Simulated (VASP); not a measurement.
# TaSi2 (P6/mmm) in VASP: single point with PBE

Aim: the single point of TaSi2 with PBE.

Program: VASP 6.6.1. These are calculated values, not measurements. Logs are shortened: lines on timing, memory, paths and dates and some standing lists are left out, and cuts for length are marked.

### Step 1. The cell of the first run

It takes space group P6/mmm (No. 191, hexagonal). The conventional cell has a = 4.786 Å, b = 4.786 Å, c = 7.669 Å, α = 90.00°, β = 90.00°, γ = 120.00°. Ta (site symmetry 6mm) has 7 Si at 2.50 to 2.74 Å and 1 Ta at 2.67 Å within 3.3 Å. Within 3.2 Å of Si (site symmetry mmm) lie 4 Si at 2.39 Å and 4 Ta at 2.74 Å. Within 3.2 Å of Si (site symmetry mmm) lie 4 Si at 2.39 Å and 4 Ta at 2.74 Å. Si (site symmetry 6/mmm) has 2 Ta at 2.50 Å within 3.3 Å.

### Step 2. Single point, PBE

File INCAR:

```
PREC = Accurate ; ENCUT = 500
EDIFF = 1E-6 ; ISMEAR = 0
SIGMA = 0.2 ; LREAL = F
LASPH = T ; NELM = 120
ALGO = Normal ; ISIF = 2
LWAVE = F ; LCHARG = F
GGA = PE ; NBANDS = 50
GGA_COMPAT = F
```

File KPOINTS:

```
Automatic mesh
0
Gamma
  4 4 4
```

File POSCAR:

```
TaSi2
1.0
   -2.3928414667      4.1445229948      0.0000000000
    0.0000000000      0.0000000000      7.6691800338
    7.1785244001      4.1445229948      0.0000000000
Ta Si
4 8
Direct
    0.0000000000      0.8262354741      0.0000000000
    0.5000000000      0.8262354741      0.5000000000
    0.5000000000      0.1737645259      0.5000000000
    0.0000000000      0.1737645259      1.0000000000
    0.7500000000      0.0000000000      0.2500000000
    0.2500000000      0.0000000000      0.7500000000
    0.5000000000      0.0000000000      0.0000000000
    0.0000000000      0.0000000000      0.5000000000
    0.2500000000      0.0000000000      0.2500000000
    0.7500000000      0.0000000000      0.7500000000
    0.0000000000      0.5000000000      1.0000000000
    0.5000000000      0.5000000000      0.5000000000
```

Potentials or basis: VASP PAW PBE potentials, release 64 (Ta_pv, Si).

On the command line:

```console
$ cat potpaw_PBE.64/Ta_pv/POTCAR potpaw_PBE.64/Si/POTCAR > POTCAR
$ mpirun -np 1 vasp_std > vasp.out
```

OUTCAR:

```text
PREC = Accurate
   ENCUT = 500
   EDIFF = 1E-6
   ISMEAR = 0
   LREAL = F
   LASPH = T
   NELM = 120
   ISIF = 2
   GGA = PE

 ion  position               nearest neighbor table
   1  0.000  0.826  0.000-  11 2.50   4 2.67   6 2.74   5 2.74   9 2.74  10 2.74   7 2.74   7 2.74

   2  0.500  0.826  0.500-  12 2.50   3 2.67   6 2.74   5 2.74   9 2.74  10 2.74   8 2.74   8 2.74

   3  0.500  0.174  0.500-  12 2.50   2 2.67   6 2.74   5 2.74   9 2.74  10 2.74   8 2.74   8 2.74

   4  0.000  0.174  0.000-  11 2.50   1 2.67   6 2.74   5 2.74   9 2.74  10 2.74   7 2.74   7 2.74

   5  0.750  0.000  0.250-   7 2.39   8 2.39   9 2.39   9 2.39   1 2.74   2 2.74   3 2.74   4 2.74

   6  0.250  0.000  0.750-   7 2.39   8 2.39  10 2.39  10 2.39   1 2.74   2 2.74   3 2.74   4 2.74

   7  0.500  0.000  0.000-   9 2.39  10 2.39   5 2.39   6 2.39   1 2.74   4 2.74   1 2.74   4 2.74

   8  0.000  0.000  0.500-   9 2.39  10 2.39   5 2.39   6 2.39   2 2.74   3 2.74   2 2.74   3 2.74

   9  0.250  0.000  0.250-   7 2.39   8 2.39   5 2.39   5 2.39   1 2.74   2 2.74   3 2.74   4 2.74

  10  0.750  0.000  0.750-   7 2.39   8 2.39   6 2.39   6 2.39   1 2.74   2 2.74   3 2.74   4 2.74

  11  0.000  0.500  0.000-   1 2.50   4 2.50
  12  0.500  0.500  0.500-   2 2.50   3 2.50

  LATTYP: Found a simple orthorhombic cell.
 ALAT       =     4.7856829334
 B/A-ratio  =     1.6025257295
 C/A-ratio  =     1.7320508076

  Lattice vectors:

 A1 = (  -2.3928414667,   4.1445229948,   0.0000000000)
 A2 = (   0.0000000000,   0.0000000000,   7.6691800338)
 A3 = (   7.1785244001,   4.1445229948,   0.0000000000)

Analysis of symmetry for initial positions (statically):
=====================================================================
 Subroutine PRICEL returns following result:

  LATTYP: Found a hexagonal cell.
 ALAT       =     4.7856829334
 C/A-ratio  =     1.6025257295

  Lattice vectors:

 A1 = (   2.3928414667,   4.1445229948,   0.0000000000)
 A2 = (  -4.7856829334,   0.0000000000,   0.0000000000)
 A3 = (   0.0000000000,   0.0000000000,   7.6691800338)

   2 primitive cells build up your supercell.

 Routine SETGRP: Setting up the symmetry group for a
 simple orthorhombic supercell.

 Subroutine GETGRP returns: Found  8 space group operations
 (whereof  8 operations were pure point group operations)
 out of a pool of  8 trial point group operations.

The static configuration has the point symmetry D_2h.

Analysis of symmetry for dynamics (positions and initial velocities):
=====================================================================
 Subroutine PRICEL returns following result:

  LATTYP: Found a hexagonal cell.
 ALAT       =     4.7856829334
 C/A-ratio  =     1.6025257295

  Lattice vectors:

 A1 = (   2.3928414667,   4.1445229948,   0.0000000000)
 A2 = (  -4.7856829334,   0.0000000000,   0.0000000000)
 A3 = (   0.0000000000,   0.0000000000,   7.6691800338)

   2 primitive cells build up your supercell.

 Routine SETGRP: Setting up the symmetry group for a
 simple orthorhombic supercell.

 Subroutine GETGRP returns: Found  8 space group operations
 (whereof  8 operations were pure point group operations)
 out of a pool of  8 trial point group operations.

The dynamic configuration has the point symmetry D_2h.

 Subroutine INISYM returns: Found  8 space group operations
 (whereof  8 operations are pure point group operations),
 and found     2 'primitive' translations

----------------------------------------------------------------------------------------

                                     Primitive cell

  volume of cell :     152.1134

  direct lattice vectors                    reciprocal lattice vectors
     2.392841467  4.144522995  0.000000000     0.000000000  0.241282290  0.000000000
    -4.785682933  0.000000000  0.000000000    -0.208956593  0.120641145  0.000000000
     0.000000000  0.000000000  7.669180034     0.000000000  0.000000000  0.130392036

  length of vectors
     4.785682933  4.785682933  7.669180034     0.241282290  0.241282290  0.130392036

  position of ions in fractional coordinates (direct lattice)
     0.000000000  0.000000000  0.826235474
     0.000000000  0.000000000  0.173764526
     0.000000000  0.500000000  0.000000000
     0.500000000  0.500000000  0.000000000
     0.500000000  1.000000000  0.000000000
     0.000000000  0.000000000  0.500000000

  ion indices of the primitive-cell ions
   primitive index   ion index
                 1           1
                 2           4
                 3           5
                 4           7
                 5           9
                 6          11

----------------------------------------------------------------------------------------

 KPOINTS: Automatic mesh

Automatic generation of k-mesh.
 Grid dimensions read from file:
 generate k-points for:    4    4    4

 Generating k-lattice:

  Cartesian coordinates                     Fractional coordinates (reciprocal lattice)
    -0.026119574  0.045240429  0.000000000     0.250000000  0.000000000  0.000000000
     0.000000000  0.000000000  0.032598009     0.000000000  0.250000000  0.000000000
     0.026119574  0.015080143  0.000000000    -0.000000000  0.000000000  0.250000000

  Length of vectors
     0.052239148  0.032598009  0.030160286

  Shift w.r.t. Gamma in fractional coordinates (k-lattice)
     0.000000000  0.000000000  0.000000000

 Subroutine IBZKPT returns following result:
 ===========================================

 Found     27 irreducible k-points:

 Following reciprocal coordinates:
            Coordinates               Weight
  0.000000  0.000000  0.000000      1.000000
  0.250000  0.000000  0.000000      2.000000
  0.500000  0.000000  0.000000      1.000000
  0.000000  0.250000  0.000000      2.000000
  0.250000  0.250000  0.000000      4.000000
  0.500000  0.250000  0.000000      2.000000
[... 16 lines left out ...]
  0.250000  0.250000  0.500000      4.000000
  0.500000  0.250000  0.500000      2.000000
 [... further k-points ...]
   k-points           NKPTS =     27   k-points in BZ     NKDIM =     27   number of bands    NBANDS=     50
   number of dos      NEDOS =    301   number of ions     NIONS =     12
   total plane-waves  NPLWV = 120960
   dimension x,y,z NGX =    36 NGY =   56 NGZ =   60
   dimension x,y,z NGXF=    72 NGYF=  112 NGZF=  120
   ions per type =               4   8
   NGX,Y,Z   is equivalent  to a cutoff of  12.51, 12.14, 12.03 a.u.
   NGXF,Y,Z  is equivalent  to a cutoff of  25.01, 24.28, 24.07 a.u.
 SYSTEM =  unknown system
   PREC   = accura    normal or accurate (medium, high low for compatibility)
   ISTART =      0    job   : 0-new  1-cont  2-samecut
   ICHARG =      2    charge: 1-file 2-atom 10-const
   ISPIN  =      1    spin polarized calculation?
   LNONCOLLINEAR =      F non collinear calculations
   LSORBIT =      F    spin-orbit coupling
   LASPH  =      T    aspherical Exc in radial PAW
   ENCUT  =  500.0 eV  36.75 Ry    6.06 a.u.   8.73 13.98 15.11*2*pi/ulx,y,z
   NELM   =    120;   NELMIN=  2; NELMDL= -5     # of ELM steps
   EDIFF  = 0.1E-05   stopping-criterion for ELM
   LREAL  =      F    real-space projection
   EDIFFG = 0.1E-04   stopping-criterion for IOM
   NSW    =      0    number of steps for IOM
   IBRION =     -1    ionic relax: 0-MD 1-quasi-New 2-CG
   NFREE  =      0    steps in history (QN), initial steepest desc. (CG)
   ISIF   =      2    stress and relaxation
   ISYM   =      2    0-nonsym 1-usesym 2-fastsym
   POTIM  = 0.5000    time-step for ionic-motion
   TEBEG  =    0.0;   TEEND  =   0.0 temperature during run
   PSTRESS=    0.0 pullay stress
   NELECT =      76.0000    total number of electrons
   NUPDOWN=      -1.0000    fix difference up-down
   EMIN   =  10.00;   EMAX   =-10.00  energy-range for DOS
   EFERMI =   0.00;   METHOD = LEGACY
   ISMEAR =     0;   SIGMA  =   0.20  broadening in eV -4-tet -1-fermi 0-gaus
   EFERMI_NEDOS =   21; number of points for ismear=-14 and -15
   IALGO  =     38    algorithm
   IMIX   =      4    mixing-type and parameters
     AMIX     =   0.40;   BMIX     =  1.00
     AMIX_MAG =   1.60;   BMIX_MAG =  1.00
  volume/ion in A,a.u.               =      25.35       171.09
  Fermi-wavevector in a.u.,A,eV,Ry     =   1.031051  1.948404 14.463899  1.063067
  Thomas-Fermi vector in A             =   2.165180
   LORBIT       =      0    0 simple, 1 ext, 2 COOP (PROOUT), +10 PAW based schemes
   GGA     = PE    functional components
   LHFCALC =     F    Hartree Fock is set to
   AEXX    =    0.0000 exact exchange contribution
   IVDW    =     0    specifies the selected vdW correction
   LEPSILON=     F    determine dielectric tensor
   LRPA    =     F    only Hartree local field effects (RPA)
 non-spin polarized calculation
 Gauss-broadening in eV      SIGMA  =   0.20
  energy-cutoff  :      500.00
  volume of cell :      304.23
 maximum number of plane-waves:      7760
 NGX is ok and might be reduce to    36

 number of electron      75.9999988 magnetization

 Free energy of the ion-electron system (eV)
  ---------------------------------------------------
  ext. energy  EPLUGINS =         0.00000000
  ---------------------------------------------------
  free energy    TOTEN  =       -78.91885061 eV

  energy without entropy =      -78.60856229  energy(sigma->0) =      -78.76370645

 E-fermi :   3.3964     XC(G=0):  -8.9060

 val. band max:        3.3716157261   @ k =   0.2500   0.2500   0.2500
 cond. band min:       3.3965251078   @ k =   0.0000   0.0000   0.0000
 fundamental gap:      0.0249093818
 Fermi energy:         3.3963541425

 k-point     1 :       0.0000    0.0000    0.0000
  band No.  band energies     occupation
      1     -31.6502      2.00000
      2     -31.6489      2.00000
      3     -31.4227      2.00000
      4     -31.4169      2.00000
      5     -31.3986      2.00000
      6     -31.3970      2.00000
[... 42 lines left out ...]
     49       5.2664      0.00000
     50       6.1032      0.00000
[... 1217 lines left out ...]
     49       4.7460      0.00000
     50       4.7460      0.00000

 [... further k-points ...]
[... 5 lines left out ...]
  --------------------------------------------------------------------------------------
  -------------------------------------------------------------------------------------
  Total        0.8292663      0.0985624     -1.4687350      0.6328081      0.0000000      0.0000000
  in kB        4.3672411      0.5190682     -7.7349340      3.3326155      0.0000000      0.0000000
  external PRESSURE =      -0.9495415 kB  Pullay stress =       0.0000000 kB

 VOLUME and BASIS-vectors are now :
 -----------------------------------------------------------------------------
  energy-cutoff  :      500.00
  volume of cell :      304.23
      direct lattice vectors                 reciprocal lattice vectors
    -2.392841467  4.144522995  0.000000000    -0.104478296  0.180961718  0.000000000
     0.000000000  0.000000000  7.669180034     0.000000000  0.000000000  0.130392036
     7.178524400  4.144522995  0.000000000     0.104478296  0.060320573  0.000000000

 POSITION                                       TOTAL-FORCE (eV/Angst)
 -----------------------------------------------------------------------------------
      0.00000      0.00000      6.33655        -0.000000     -0.000000     -0.090619
      2.39284      4.14452      6.33655        -0.000000     -0.000000     -0.090619
      2.39284      4.14452      1.33263         0.000000     -0.000000      0.090619
      0.00000      0.00000      1.33263         0.000000     -0.000000      0.090619
     -0.00000      4.14452      0.00000        -0.000000      0.000000      0.000000
      4.78568      4.14452      0.00000        -0.000000      0.000000      0.000000
     -1.19642      2.07226      0.00000        -0.000000      0.000000      0.000000
      3.58926      2.07226      0.00000        -0.000000      0.000000      0.000000
      1.19642      2.07226      0.00000        -0.000000      0.000000      0.000000
      3.58926      6.21678      0.00000        -0.000000      0.000000      0.000000
      0.00000      0.00000      3.83459        -0.000000      0.000000      0.000000
      2.39284      4.14452      3.83459        -0.000000      0.000000     -0.000000
 -----------------------------------------------------------------------------------
    total drift:                                0.000000      0.000000      0.000000

  FREE ENERGIE OF THE ION-ELECTRON SYSTEM (eV)
  ---------------------------------------------------
  free  energy   TOTEN  =       -78.9188506128 eV

  energy  without entropy=      -78.6085622871  energy(sigma->0) =      -78.76370645
```

Wall time 11 min (1 thread of Oxide Virtual Turin-like, shared host); peak memory 0.47 GiB.

Results:

```yaml
Free_energy: -78.9189 eV
Pressure: -0.1 GPa
Largest_force: 0.091 eV/Å
Band_gap_on_the_k_mesh: zero (bands 38 and 39 overlap by 0.50 eV)
```

Forces in eV/Å, atoms in the order of the input:
```
Ta   0.000  0.000 -0.091
Ta   0.000  0.000 -0.091
Ta   0.000  0.000  0.091
Ta   0.000  0.000  0.091
Si   0.000  0.000  0.000
Si   0.000  0.000  0.000
Si   0.000  0.000  0.000
Si   0.000  0.000  0.000
Si   0.000  0.000  0.000
Si   0.000  0.000  0.000
Si   0.000  0.000  0.000
Si   0.000  0.000  0.000
```

Caveat: spin-orbit coupling is left out, which moves the levels of the heavy elements.

The gap in the log of VASP goes by the Fermi energy; the results here count the filled bands.